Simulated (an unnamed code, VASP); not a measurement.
One calculation of AlN, two programs

The input INCAR:

```
SYSTEM = AlN
  PREC = Accurate
  ENCUT = 520
  EDIFF = 1E-6
  ISMEAR = 0
  SIGMA = 0.05
  LREAL = .FALSE.
  LASPH = .TRUE.
  NELM = 80
  ALGO = Normal
  ISIF = 2
  LWAVE = .FALSE.
  LCHARG = .FALSE.
  GGA = CA
  NBANDS = 16
```

The input KPOINTS:

```
regular mesh
0
G
  9 9 6
  0 0 0
```

File POSCAR:

```
AlN
1.0
    3.3577558766      0.0000000000      0.0000000000
   -1.6788779383      2.9079018889      0.0000000000
    0.0000000000      0.0000000000      4.2032046078
Al N
2 2
Direct
    0.3333333333      0.6666666667      0.7773448474
    0.6666666667      0.3333333333      0.2773448474
    0.3333333333      0.6666666667      0.1973259047
    0.6666666667      0.3333333333      0.6973259047
```

Input for the unnamed code:

```yaml
crystal:
  lattice:
    - [3.3577558766, 0.0, 0.0]
    - [-1.6788779383, 2.9079018889, 0.0]
    - [0.0, 0.0, 4.2032046078]
  atoms:
    - { symbol: Al, position: [0.3333333333, 0.6666666667, 0.7773448474] }
    - { symbol: Al, position: [0.6666666667, 0.3333333333, 0.2773448474] }
    - { symbol: "N", position: [0.3333333333, 0.6666666667, 0.1973259047] }
    - { symbol: "N", position: [0.6666666667, 0.3333333333, 0.6973259047] }
basis:
  ecutwfc: 520.0
kpoints:
  mp_grid: { grid: [9, 9, 6] }
hamiltonian:
  xc: lda
  pseudopotentials: { kind: paw, paw: { folder: soft_1 } }
scf:
  occupations: { method: gaussian, width: 0.05 }
output:
  forces: true
  stress: true
  eigenvalues: true
```

Change from the starting cell: mode 4 frozen in at -0.216 Å, equal normal strain along x, y and z +0.0250.

Alike in both runs: task single point; functional LDA; k mesh 9 × 9 × 6; occupations gaussian, width 0.05 eV; no spin polarisation.

```csv
,VASP,unnamed code
version,VASP 6.6.1,unnamed code
potentials or method,"VASP PAW LDA potentials, release 64 (Al, N), cutoff 520 eV","scalar-relativistic, plane waves, PAW"
valence electrons in the cell,16,16
```

The unnamed code gave:

* gap on the k mesh at the Fermi level (eV): 3.51
* least direct gap on the mesh (eV): 3.51
* pressure (GPa): -3.5
* traceless stress, the component that is largest in VASP (GPa): 32.94
* rms of the force components (eV/Å): 1.294

**Question.** Estimate VASP's values.

**Answer.** gap on the k mesh at the Fermi level (eV): 3.52; least direct gap on the mesh (eV): 3.52; pressure (GPa): -2.9; traceless stress, the component that is largest in VASP (GPa): 33.47; rms of the force components (eV/Å): 1.334.

LDA's correlation is that of Perdew and Zunger in VASP and of Perdew and Wang (1992) in the unnamed code. Atom by atom the forces differ by 0.040 eV/Å (rms over components).

How long it took:

- unnamed code: 0.95 s of wall time on 1 thread of an AMD EPYC 9R45 (Zen 5), started by `dft run input.yaml --threads 1 --pin off --max-ram 2048MiB --backend cpu --events-out ev --progress --plain --runs-dir out`.

Each run was timed once on a host shared with other jobs, which can slow it. A time includes anything else that the run computed. The unnamed code was a development build.
